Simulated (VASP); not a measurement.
Set up this calculation in VASP 6.6.1, as the native input.

```
Task                   : single point
Functional             : PBE
Dispersion             : D3(BJ)
Potentials or basis    : VASP PAW PBE potentials, release 64 (Zr_sv, Se, Hf_pv, Te)
Cutoff                 : 400 eV
k mesh                 : 9 × 9 × 1
Occupations            : gaussian, width 0.05 eV
Spin                   : no spin polarisation
Dipole correction      : yes
Further INCAR settings : ALGO = Normal; EDIFF = 1e-06; NBANDS = 32; NELMDL = -8
```

The structure of HfZrTe2Se2 lies in POSCAR:

```
HfZrTe2Se2
1.0
    3.8100756195      0.0000000000      0.0000000000
   -1.9050378098      3.2996222768      0.0000000000
    0.0000000000      0.0000000000     24.3967318017
Zr Se Hf Te
1 2 1 2
Direct
    0.0000000000      0.0000000000      0.2497794815
    0.3333333333      0.6666666667      0.3151080276
    0.6666666667      0.3333333333      0.1844509353
    1.1666666667      1.6666666667      0.5272086862
    0.8333333333      1.0000000000      0.6032255435
    0.8333333333      1.0000000000      0.4511918288
```

This cell differs from its parent crystal: layers slid over each other.

These files were run (other wordings do the same):

INCAR

```
SYSTEM = HfZrTe2Se2
PREC = Accurate
ENCUT = 400
EDIFF = 1E-6
ISMEAR = 0
SIGMA = 0.05
LREAL = .False.
LASPH = .True.
NELM = 120
ALGO = Normal
ISIF = 2
LWAVE = .False.
LCHARG = .False.
LDIPOL = .True.
IDIPOL = 3
DIPOL = 0.5 0.5 0.388
GGA = PE
IVDW = 12
NBANDS = 32
GGA_COMPAT = .False.
NELMDL = -8
```

KPOINTS

```
regular mesh
0
Gamma
  9 9 1
  0 0 0
```

Potentials or basis: VASP PAW PBE potentials, release 64 (Zr_sv, Se, Hf_pv, Te).

The run is started by

```sh
$ cat potpaw_PBE.64/Zr_sv/POTCAR potpaw_PBE.64/Se/POTCAR potpaw_PBE.64/Hf_pv/POTCAR potpaw_PBE.64/Te/POTCAR > POTCAR
$ mpirun -np 1 vasp_std > vasp.out
```

Results of the run:

The largest force is 0.240 eV/Å, the band gap on the k mesh is 0.07 eV (least direct gap 0.49 eV) and the dispersion energy per atom is -0.343 eV.

Caveat: the cell differs from its parent crystal (layers slid over each other); spin-orbit coupling is left out, which moves the levels of the heavy elements.

It took 16 min on 1 thread of AMD EPYC 7R13, with other jobs on the host, peak memory 0.54 GiB.
